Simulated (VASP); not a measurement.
A run of VASP 6.6.1 is set up as follows.

Contents of INCAR:

```
SYSTEM = Si2W
  PREC = Accurate
  ENCUT = 400
  EDIFF = 1E-8
  ISMEAR = -1
  SIGMA = 0.05
  LREAL = .FALSE.
  LASPH = .TRUE.
  NELM = 120
  ALGO = Normal
  ISIF = 2
  LWAVE = .FALSE.
  LCHARG = .FALSE.
  GGA = PE
  LEFG = .TRUE.
  NBANDS = 18
  GGA_COMPAT = .FALSE.
```

KPOINTS

```
regular mesh
0
G
  11 11 14
  0 0 0
```

The input POSCAR:

```
Si2W
1.0
   -1.6337300000      1.5943300000      3.9400000000
    1.5943300000     -1.6337300000      3.9400000000
    1.6176700000      1.6176700000     -3.9560600000
Si W
2 1
Direct
    0.3330000000      0.3330000000      0.0000000000
    0.6670000000      0.6670000000      0.0000000000
    0.0000000000      0.0000000000      0.0000000000
```

Potentials or basis: VASP PAW PBE potentials, release 64 (Si, W_sv).

Run with:

```sh
$ cat potpaw_PBE.64/Si/POTCAR potpaw_PBE.64/W_sv/POTCAR > POTCAR
$ mpirun -np 1 vasp_std > vasp.out
```

**Question.** What does it give for the largest force?

**Answer.** 0.206 eV/Å.

**Question.** Predict the band gap on the k mesh.

**Answer.** Zero (bands 11 and 12 overlap by 1.21 eV).

**Question.** What does it give for the pressure?

**Answer.** 1.8 GPa.

Forces in eV/Å, atoms in the order of the input:
```
Si  -0.016 -0.016  0.205
Si   0.016  0.016 -0.205
W    0.000  0.000  0.000
```

Caveat: the cell differs from its parent crystal (equal xy, yz and zx shear strains of -1 %); without QUAD_EFG the Cq values of the log hold for a quadrupole moment of 1 mb, not for the nuclei; spin-orbit coupling is left out, which moves the levels of the heavy elements.

Run time: the VASP run behind this (3 atoms in its input) needed 8.9 min on one MPI rank of virtual AMD Turin. The host was shared, so the time is rough.
